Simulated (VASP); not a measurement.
Here is a VASP 6.6.1 calculation.

File INCAR:

```
SYSTEM = F
PREC = Accurate
ENCUT = 600
EDIFF = 1E-6
ISMEAR = 0
SIGMA = 0.02
LREAL = .FALSE.
LASPH = .TRUE.
NELM = 80
ALGO = Normal
ISIF = 4
LWAVE = .FALSE.
LCHARG = .FALSE.
GGA = PE
IVDW = 12
IBRION = 2
NSW = 50
EDIFFG = -0.01
```

File KPOINTS:

```
regular mesh
0
G
  6 4 4
  0 0 0
```

File POSCAR:

```
F
1.0
    3.6041469825      0.0201069721     -0.0243966860
   -0.2327363851      6.4096501936     -0.0457009102
   -0.2212212615     -0.2294711640      6.6397147475
F
8
Direct
    0.4037985534      0.1656688434      0.3573758406
    0.9437872366      0.7596652967      0.2642343488
    0.9037248974      0.2569841633      0.9310266508
    0.4251046255      0.6427616329      0.6996439733
    0.5748953745      0.3572383671      0.3003560267
    0.0962751026      0.7430158367      0.0689733492
    0.0562127634      0.2403347033      0.7357656512
    0.5962014466      0.8343311566      0.6426241594
```

Potentials or basis: VASP PAW PBE potentials, release 64 (F).

Launch:

```bash
$ cat potpaw_PBE.64/F/POTCAR > POTCAR
$ mpirun -np 1 vasp_std > vasp.out
```

Task: What does it give for the band gap on the k mesh?

Result: 3.00 eV.

Task: What does it give for the dispersion energy per atom?

Result: -0.023 eV.

Stress tensor (GPa, compression positive):
```
-0.48 -0.04  0.07
-0.04 -0.56  0.00
 0.07  0.00 -0.56
```

A k mesh can miss the band edges.

The PBE+D3(BJ) cell relaxation behind this (8 atoms in its input) took 7.8 min on one MPI rank of virtual AMD Turin. The host was shared, so the time is rough.
